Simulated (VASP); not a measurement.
# AlAu (Pm-3m) in VASP: single point with r2SCAN

Aim: the single point of AlAu with r2SCAN.

Everything below comes from runs of VASP 6.6.1. Logs are shortened: lines on timing, memory, paths and dates and some standing lists are left out, and cuts for length are marked.

### Step 1. The cell of the first run

The structure is cubic, space group Pm-3m (No. 221). Conventional cell: a = 3.224 Å, b = 3.224 Å, c = 3.224 Å, α = 90.00°, β = 90.00°, γ = 90.00°. Within 3.7 Å of Al (site symmetry m-3m) lie 8 Au at 2.79 Å and 6 Al at 3.22 Å. Au (site symmetry m-3m) has 8 Al at 2.79 Å and 6 Au at 3.22 Å within 3.7 Å.

### Step 2. Single point, r2SCAN

POSCAR

```
AlAu
1.0
    3.2239420000      0.0000000000      0.0000000000
    0.0000000000      3.2239420000      0.0000000000
    0.0000000000      0.0000000000      3.2239420000
Al Au
1 1
Direct
    0.0000000000      0.0000000000      0.0000000000
    0.5000000000      0.5000000000      0.5000000000
```

INCAR.step1

```
SYSTEM = AlAu
ALGO = Normal
EDIFF = 1E-5
ENCUT = 550
GGA = PE
GGA_COMPAT = .False.
ISMEAR = 1
LASPH = .True.
LCHARG = .False.
LREAL = .False.
LWAVE = .True.
NBANDS = 14
NELM = 120
PREC = Accurate
SIGMA = 0.05
```

INCAR.step2

```
SYSTEM = AlAu
ALGO = Normal
EDIFF = 1E-6
ENCUT = 550
GGA_COMPAT = .False.
ISIF = 2
ISMEAR = 1
ISTART = 1
LASPH = .True.
LCHARG = .False.
LMIXTAU = .True.
LREAL = .False.
LWAVE = .False.
METAGGA = R2SCAN
NBANDS = 14
NELM = 120
PREC = Accurate
SIGMA = 0.05
```

KPOINTS

```
k-points
0
Gamma
  13 13 13
  0 0 0
```

Potentials or basis: VASP PAW PBE potentials, release 64 (Al, Au).

Command:

```
cat potpaw_PBE.64/Al/POTCAR potpaw_PBE.64/Au/POTCAR > POTCAR
cp INCAR.step1 INCAR
mpirun -np 1 vasp_std > vasp.out
cp INCAR.step2 INCAR
mpirun -np 1 vasp_std > vasp.out
```

OUTCAR:

```text
SYSTEM = AlAu
   EDIFF = 1E-6
   ENCUT = 550
   ISIF = 2
   ISMEAR = 1
   ISTART = 1
   LASPH = .True.
   LREAL = .False.
   METAGGA = R2SCAN
   NELM = 120
   PREC = Accurate

 ion  position               nearest neighbor table
   1  0.000  0.000  0.000-   2 2.79   2 2.79   2 2.79   2 2.79   2 2.79   2 2.79   2 2.79   2 2.79

   2  0.500  0.500  0.500-   1 2.79   1 2.79   1 2.79   1 2.79   1 2.79   1 2.79   1 2.79   1 2.79

  LATTYP: Found a simple cubic cell.
 ALAT       =     3.2239420000

  Lattice vectors:

 A1 = (   3.2239420000,   0.0000000000,   0.0000000000)
 A2 = (   0.0000000000,   3.2239420000,   0.0000000000)
 A3 = (   0.0000000000,   0.0000000000,   3.2239420000)

Analysis of symmetry for initial positions (statically):
=====================================================================
 Subroutine PRICEL returns:
 Original cell was already a primitive cell.

 Routine SETGRP: Setting up the symmetry group for a
 simple cubic supercell.

 Subroutine GETGRP returns: Found 48 space group operations
 (whereof 48 operations were pure point group operations)
 out of a pool of 48 trial point group operations.

The static configuration has the point symmetry O_h .

Analysis of symmetry for dynamics (positions and initial velocities):
=====================================================================
 Subroutine PRICEL returns:
 Original cell was already a primitive cell.

 Routine SETGRP: Setting up the symmetry group for a
 simple cubic supercell.

 Subroutine GETGRP returns: Found 48 space group operations
 (whereof 48 operations were pure point group operations)
 out of a pool of 48 trial point group operations.

The dynamic configuration has the point symmetry O_h .

 Subroutine INISYM returns: Found 48 space group operations
 (whereof 48 operations are pure point group operations),
 and found     1 'primitive' translations

----------------------------------------------------------------------------------------

                                     Primitive cell

  volume of cell :      33.5090

  direct lattice vectors                    reciprocal lattice vectors
     3.223942000  0.000000000  0.000000000     0.310179277  0.000000000  0.000000000
     0.000000000  3.223942000  0.000000000     0.000000000  0.310179277  0.000000000
     0.000000000  0.000000000  3.223942000     0.000000000  0.000000000  0.310179277

  length of vectors
     3.223942000  3.223942000  3.223942000     0.310179277  0.310179277  0.310179277

[... 92 lines left out ...]
   NUPDOWN=      -1.0000    fix difference up-down
   EMIN   =  10.00;   EMAX   =-10.00  energy-range for DOS
   EFERMI =   0.00;   METHOD = LEGACY
   ISMEAR =     1;   SIGMA  =   0.05  broadening in eV -4-tet -1-fermi 0-gaus
   EFERMI_NEDOS =   21; number of points for ismear=-14 and -15
   IALGO  =     38    algorithm
   IMIX   =      4    mixing-type and parameters
     AMIX     =   0.40;   BMIX     =  1.00
     AMIX_MAG =   1.60;   BMIX_MAG =  1.00
  volume/ion in A,a.u.               =      16.75       113.06
  Fermi-wavevector in a.u.,A,eV,Ry     =   1.223856  2.312752 20.379123  1.497823
  Thomas-Fermi vector in A             =   2.358952
   LORBIT       =      0    0 simple, 1 ext, 2 COOP (PROOUT), +10 PAW based schemes
   METAGGA = R2SCAN    functional components
   LHFCALC =     F    Hartree Fock is set to
   AEXX    =    0.0000 exact exchange contribution
   IVDW    =     0    specifies the selected vdW correction
   LEPSILON=     F    determine dielectric tensor
   LRPA    =     F    only Hartree local field effects (RPA)
 non-spin polarized calculation
 Methfessel and Paxton  Order N= 1 SIGMA  =   0.05
  energy-cutoff  :      550.00
  volume of cell :       33.51
 maximum number of plane-waves:      1021
 NGX is ok and might be reduce to    28

 number of electron      14.0000000 magnetization

 Free energy of the ion-electron system (eV)
  ---------------------------------------------------
  ext. energy  EPLUGINS =         0.00000000
  ---------------------------------------------------
  free energy    TOTEN  =       -57.77896498 eV

  energy without entropy =      -57.77883964  energy(sigma->0) =      -57.77892320

 E-fermi :   9.6075     XC(G=0): -12.4503

 val. band max:        9.6026090018   @ k =   0.3077   0.3077   0.2308
 cond. band min:       9.6193470094   @ k =   0.3077   0.3077   0.0769
 fundamental gap:      0.0167380076
 Fermi energy:         9.6075124079

 k-point     1 :       0.0000    0.0000    0.0000
  band No.  band energies     occupation
      1      -2.4134      2.00000
      2       2.6056      2.00000
      3       2.6056      2.00000
      4       4.5722      2.00000
      5       4.5722      2.00000
      6       4.5722      2.00000
      7      12.5454      0.00000
      8      12.5454      0.00000
      9      12.5454      0.00000
     10      16.9920      0.00000
     11      17.1864      0.00000
     12      17.1864      0.00000
     13      27.0998      0.00000
     14      27.0998      0.00000
[... 377 lines left out ...]
      1       0.9259      2.00000
      2       2.3053      2.00000
      3       3.7903      2.00000
      4       3.8872      2.00000
      5       4.0927      2.00000
      6       4.2551      2.00000
      7       7.2430      2.00000
      8       9.9433     -0.00000
      9      13.2347      0.00000
     10      17.0865      0.00000
     11      18.7653      0.00000
     12      20.3544      0.00000
     13      22.0971      0.00000
     14      24.0512      0.00000

 [... further k-points ...]

------------------------ aborting loop because EDIFF is reached ----------------------------------------

  FORCE on cell =-STRESS in cart. coord.  units (eV):
  Direction    XX          YY          ZZ          XY          YZ          ZX
  --------------------------------------------------------------------------------------
  -------------------------------------------------------------------------------------
  Total       -1.0493167     -1.0493167     -1.0493167     -0.0000000     -0.0000000      0.0000000
  in kB      -50.1713190    -50.1713190    -50.1713190     -0.0000000     -0.0000000      0.0000000
  external PRESSURE =     -50.1713190 kB  Pullay stress =       0.0000000 kB

 VOLUME and BASIS-vectors are now :
 -----------------------------------------------------------------------------
  energy-cutoff  :      550.00
  volume of cell :       33.51
      direct lattice vectors                 reciprocal lattice vectors
     3.223942000  0.000000000  0.000000000     0.310179277  0.000000000  0.000000000
     0.000000000  3.223942000  0.000000000     0.000000000  0.310179277  0.000000000
     0.000000000  0.000000000  3.223942000     0.000000000  0.000000000  0.310179277

 POSITION                                       TOTAL-FORCE (eV/Angst)
 -----------------------------------------------------------------------------------
      0.00000      0.00000      0.00000         0.000000      0.000000      0.000000
      1.61197      1.61197      1.61197         0.000000      0.000000      0.000000
 -----------------------------------------------------------------------------------
    total drift:                                0.000000      0.000000      0.000000

  FREE ENERGIE OF THE ION-ELECTRON SYSTEM (eV)
  ---------------------------------------------------
  free  energy   TOTEN  =       -57.7789649820 eV

  energy  without entropy=      -57.7788396352  energy(sigma->0) =      -57.77892320
```

OUTCAR.step1:

```text
SYSTEM = AlAu
   EDIFF = 1E-5
   ENCUT = 550
   GGA = PE
   ISMEAR = 1
   LASPH = .True.
   LREAL = .False.
[... 630 lines left out ...]
      0.00000      0.00000      0.00000         0.000000      0.000000      0.000000
      1.61197      1.61197      1.61197         0.000000      0.000000      0.000000
 -----------------------------------------------------------------------------------
    total drift:                                0.000000      0.000000      0.000000

  FREE ENERGIE OF THE ION-ELECTRON SYSTEM (eV)
  ---------------------------------------------------
  free  energy   TOTEN  =        -7.4733414454 eV

  energy  without entropy=       -7.4730814776  energy(sigma->0) =       -7.47325479
```

Wall time 3 min (1 thread of Intel Xeon 8481C, shared host); peak memory 0.19 GiB.

What came out:

```yaml
Free_energy: -57.7790 eV
Pressure: -5.0 GPa
Band_gap_on_the_k_mesh: zero (bands 7 and 8 overlap by 4.08 eV)
```

Caveat: the cell stands under tension; the PAW data sets were made with another functional, which shifts forces and pressure a little; spin-orbit coupling is left out, which moves the levels of the heavy elements.
